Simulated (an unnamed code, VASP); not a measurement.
MgSn4N in VASP and in the unnamed code

The input INCAR:

```
SYSTEM = MgSn4N
PREC = Accurate
ENCUT = 600
EDIFF = 1E-6
ISMEAR = 0
SIGMA = 0.1
LREAL = .FALSE.
LASPH = .TRUE.
NELM = 100
ALGO = Normal
ISIF = 3
LWAVE = .FALSE.
LCHARG = .FALSE.
GGA = PE
IBRION = 2
NSW = 90
EDIFFG = -0.04
```

The input KPOINTS:

```
Automatic mesh
0
G
  4 4 4
  0 0 0
```

POSCAR

```
MgSn4N
1.0
    0.0000000000      4.0182010300      4.0182010300
    4.0182010300      0.0000000000      4.0182010300
    4.0182010300      4.0182010300      0.0000000000
Mg Sn N
1 4 1
Direct
    0.2500000000      0.2500000000      0.2500000000
    0.1221060800      0.6259646400      0.6259646400
    0.6259646400      0.1221060800      0.6259646400
    0.6259646400      0.6259646400      0.1221060800
    0.6259646400      0.6259646400      0.6259646400
    0.0000000000      0.0000000000      0.0000000000
```

Input for the unnamed code:

```yaml
crystal:
  lattice:
    - [0.0, 4.01820103, 4.01820103]
    - [4.01820103, 0.0, 4.01820103]
    - [4.01820103, 4.01820103, 0.0]
  atoms:
    - { symbol: Mg, position: [0.25, 0.25, 0.25] }
    - { symbol: Sn, position: [0.12210608, 0.62596464, 0.62596464] }
    - { symbol: Sn, position: [0.62596464, 0.12210608, 0.62596464] }
    - { symbol: Sn, position: [0.62596464, 0.62596464, 0.12210608] }
    - { symbol: Sn, position: [0.62596464, 0.62596464, 0.62596464] }
    - { symbol: "N", position: [0.0, 0.0, 0.0] }
basis:
  ecutwfc: 420
kpoints:
  mp_grid: { grid: [4, 4, 4] }
hamiltonian:
  xc: pbe
scf:
  occupations: { method: gaussian, width: 0.1 }
  lower_state_search: "off"
output:
  forces: true
  stress: true
  eigenvalues: true
relax:
  adjacent_minimum: "off"
  f_tol: 0.04
  max_steps: 70
  cell: { stress_tol: 0.4 }
```

Change from the starting cell: species swapped into the ErInNi4 type (F-43m, No. 216).

Alike in both runs: task relaxation of cell and atoms; functional PBE; k mesh 4 × 4 × 4; occupations gaussian, width 0.1 eV; no spin polarisation.

|  | VASP | unnamed code |
| --- | --- | --- |
| version | VASP 6.6.1 | unnamed code |
| potentials or method | VASP PAW PBE potentials, release 64 (Mg, Sn_d, N), cutoff 600 eV | scalar-relativistic, plane waves, PAW |
| valence electrons in the cell | 63 | 71 |

|  | VASP | unnamed code | unnamed code less VASP |
| --- | --- | --- | --- |
| gap on the k mesh at the Fermi level, each at its own relaxed structure (eV) | none | none | - |
| relaxed volume (Å³/atom) | 25.86 | 25.83 | -0.034 |
| relaxed length of the cell vector where the two differ most in proportion (Å) | 6.032 | 6.029 | -0.0026 |

A gap of «none» marks a metal or a gap that the smearing closes. VASP's potentials hold 63 valence electrons a cell and the unnamed code's 71, so a difference there can come from the potentials and not from the codes.

Noted on VASP's run: the volume moved by over 15 %.

How long it took:

- unnamed code: 51 s of wall time on 1 thread of an Intel Xeon at 2.5 GHz (Skylake/Cascade Lake), started by `dft run input.yaml --threads 1 --pin off --max-ram 2560MiB --backend cpu --events-out ev --progress --plain --runs-dir out`.

Each time is that of a single run on a shared host, so it is rough. The unnamed code's time covers its whole relaxation, of 6 steps. The unnamed code was a development build.
